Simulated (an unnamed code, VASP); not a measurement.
**Two plane-wave programs on Ti**

The input INCAR:

```
SYSTEM = Ti
PREC     = Accurate       ! precision mode
ENCUT    = 520            ! plane-wave cutoff, eV
EDIFF    = 1E-6           ! SCF threshold, eV
ISMEAR   = 0              ! smearing method
SIGMA    = 0.15           ! smearing width, eV
LREAL    = .FALSE.        ! projectors in reciprocal space
LASPH    = .TRUE.         ! aspherical terms in the spheres
NELM     = 100            ! most SCF steps
ALGO     = Fast           ! electronic algorithm
ISIF     = 2              ! what is computed and relaxed
LWAVE    = .FALSE.        ! write WAVECAR
LCHARG   = .FALSE.        ! write CHGCAR
GGA      = PE             ! functional
NBANDS   = 19             ! bands
```

File KPOINTS:

```
Automatic mesh
0
G
  18 18 10
  0 0 0
```

File POSCAR:

```
Ti
1.0
    2.9499978604      0.0663749519      0.0000000000
   -1.4175165357      2.5215856123      0.0000000000
    0.0000000000      0.0000000000      4.6860000000
Ti
2
Direct
    0.3333333333      0.6666666667      0.2500000000
    0.6666666667      0.3333333333      0.7500000000
```

Input for the unnamed code:

```yaml
crystal:
  lattice:
    - [2.9499978604, 0.0663749519, 0.0]
    - [-1.4175165357, 2.5215856123, 0.0]
    - [0.0, 0.0, 4.686]
  atoms:
    - { symbol: Ti, position: [0.3333333333, 0.6666666667, 0.25] }
    - { symbol: Ti, position: [0.6666666667, 0.3333333333, 0.75] }
basis:
  ecutwfc: 420
kpoints:
  mp_grid: { grid: [18, 18, 10] }
hamiltonian:
  xc: pbe
scf:
  occupations: { method: gaussian, width: 0.15 }
output:
  forces: true
  stress: true
  eigenvalues: true
```

Change from the starting cell: strain +0.0450 x Voigt [0, 0, 0, 0, 0, 1], atoms carried along.

Alike in both runs: task single point; functional PBE; k mesh 18 × 18 × 10; occupations gaussian, width 0.15 eV; no spin polarisation.

|  | VASP | unnamed code |
| --- | --- | --- |
| version | VASP 6.6.1 | unnamed code |
| potentials or method | VASP PAW PBE potentials, release 64 (Ti_sv) | scalar-relativistic, plane waves, PAW |
| plane-wave cutoff (eV) | 520 | 420 |
| valence electrons in the cell | 24 | 24 |

|  | VASP | unnamed code | unnamed code less VASP |
| --- | --- | --- | --- |
| gap on the k mesh at the Fermi level (eV) | none | none | - |
| pressure (GPa) | -2.1 | -1.5 | +0.58 |
| traceless stress, the component that is largest in VASP (GPa) | -2.77 | -2.80 | -0.025 |
| rms of the force components (eV/Å) | 0.069 | 0.070 | +0.0009 |

Atom by atom the forces differ by 0.001 eV/Å (rms over components). A gap of «none» marks a metal or a gap that the smearing closes.

How long it took:

- unnamed code: 17 s of wall time on 1 thread of an Intel Xeon Platinum 8488C (Sapphire Rapids), started by `dft run input.yaml --threads 1 --pin off --max-ram 2560MiB --backend cpu --events-out ev --progress --plain --runs-dir out`.

Each run was timed once on a host shared with other jobs, which can slow it. A time includes anything else that the run computed. The unnamed code was a development build.
